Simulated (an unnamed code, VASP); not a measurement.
# One calculation of Hf3SiO8, two programs

Contents of INCAR:

```
PREC     = Accurate       # precision mode
ENCUT    = 600            # plane-wave cutoff, eV
EDIFF    = 1E-6           # SCF threshold, eV
ISMEAR   = 0              # smearing method
SIGMA    = 0.1            # smearing width, eV
LREAL    = F              # projectors in reciprocal space
LASPH    = T              # aspherical terms in the spheres
NELM     = 120            # most SCF steps
ALGO     = Normal         # electronic algorithm
ISIF     = 2              # what is computed and relaxed
LWAVE    = F              # write WAVECAR
LCHARG   = T              # write CHGCAR
GGA      = PS             # functional
LELF     = T              # ELF
LVHAR    = T            
NBANDS   = 53             # bands
GGA_COMPAT= F
```

The input KPOINTS:

```
regular mesh
0
Gamma
  12 12 12
```

File POSCAR:

```
Hf3SiO8
1.0
    4.9440890037      0.0000000000      0.0000000000
    0.0000000000      4.9440890037      0.0000000000
    0.0000000000      0.0000000000      4.9440890037
Si O Hf
1 8 3
Direct
    0.0000000000      0.0000000000      0.0000000000
    0.2409068623      0.2409068623      0.7590931377
    0.2409068623      0.7590931377      0.7590931377
    0.2409068623      0.7590931377      0.2409068623
    0.2409068623      0.2409068623      0.2409068623
    0.7590931377      0.2409068623      0.2409068623
    0.7590931377      0.7590931377      0.2409068623
    0.7590931377      0.7590931377      0.7590931377
    0.7590931377      0.2409068623      0.7590931377
    0.0000000000      0.5000000000      0.5000000000
    0.5000000000      0.0000000000      0.5000000000
    0.5000000000      0.5000000000      0.0000000000
```

Input for the unnamed code:

```yaml
crystal:
  lattice:
    - [4.9440890037, 0.0, 0.0]
    - [0.0, 4.9440890037, 0.0]
    - [0.0, 0.0, 4.9440890037]
  atoms:
    - { symbol: Si, position: [0.0, 0.0, 0.0] }
    - { symbol: O, position: [0.2409068623, 0.2409068623, 0.7590931377] }
    - { symbol: O, position: [0.2409068623, 0.7590931377, 0.7590931377] }
    - { symbol: Hf, position: [0.0, 0.5, 0.5] }
    - { symbol: O, position: [0.2409068623, 0.7590931377, 0.2409068623] }
    - { symbol: O, position: [0.2409068623, 0.2409068623, 0.2409068623] }
    - { symbol: Hf, position: [0.5, 0.0, 0.5] }
    - { symbol: O, position: [0.7590931377, 0.2409068623, 0.2409068623] }
    - { symbol: O, position: [0.7590931377, 0.7590931377, 0.2409068623] }
    - { symbol: Hf, position: [0.5, 0.5, 0.0] }
    - { symbol: O, position: [0.7590931377, 0.7590931377, 0.7590931377] }
    - { symbol: O, position: [0.7590931377, 0.2409068623, 0.7590931377] }
basis:
  ecutwfc: 420
kpoints:
  mp_grid: { grid: [12, 12, 12] }
hamiltonian:
  xc: pbesol
  pseudopotentials: { kind: paw, paw: { folder: soft_1 } }
scf:
  occupations: { method: gaussian, width: 0.1 }
output:
  forces: true
  stress: true
  eigenvalues: true
```

Alike in both runs: task single point; functional PBEsol; k mesh 12 × 12 × 12; occupations gaussian, width 0.1 eV; no spin polarisation.

```csv
,VASP,unnamed code
version,VASP 6.6.1,unnamed code
potentials or method,"VASP PAW PBE potentials, release 64 (Si, O, Hf_pv)","scalar-relativistic, plane waves, PAW"
plane-wave cutoff (eV),600,420
valence electrons in the cell,82,130
```

|  | VASP | unnamed code | unnamed code less VASP |
| --- | --- | --- | --- |
| gap on the k mesh at the Fermi level (eV) | none | none | - |
| pressure (GPa) | -3.2 | 0.0 | +3.21 |
| rms of the force components (eV/Å) | 0.069 | 0.000 | -0.0685 |

VASP's potentials were made for PBE, not for PBEsol, and the unnamed code warns of the same on its side. A gap of «none» marks a metal or a gap that the smearing closes. VASP's potentials hold 82 valence electrons a cell and the unnamed code's 130, so a difference there can come from the potentials and not from the codes.

Spin-orbit coupling is off throughout.

Cost of the runs:

- unnamed code: 2.8 s of wall time on 8 threads of an AMD EPYC 9R45 (Zen 5), started by `dft run input.yaml --threads 8 --pin off --max-ram 20480MiB --backend cpu --events-out ev --progress --plain --runs-dir out`.

Each run was timed once on a host shared with other jobs, which can slow it. A run may also have computed things that aren't shown. The unnamed code was a development build.
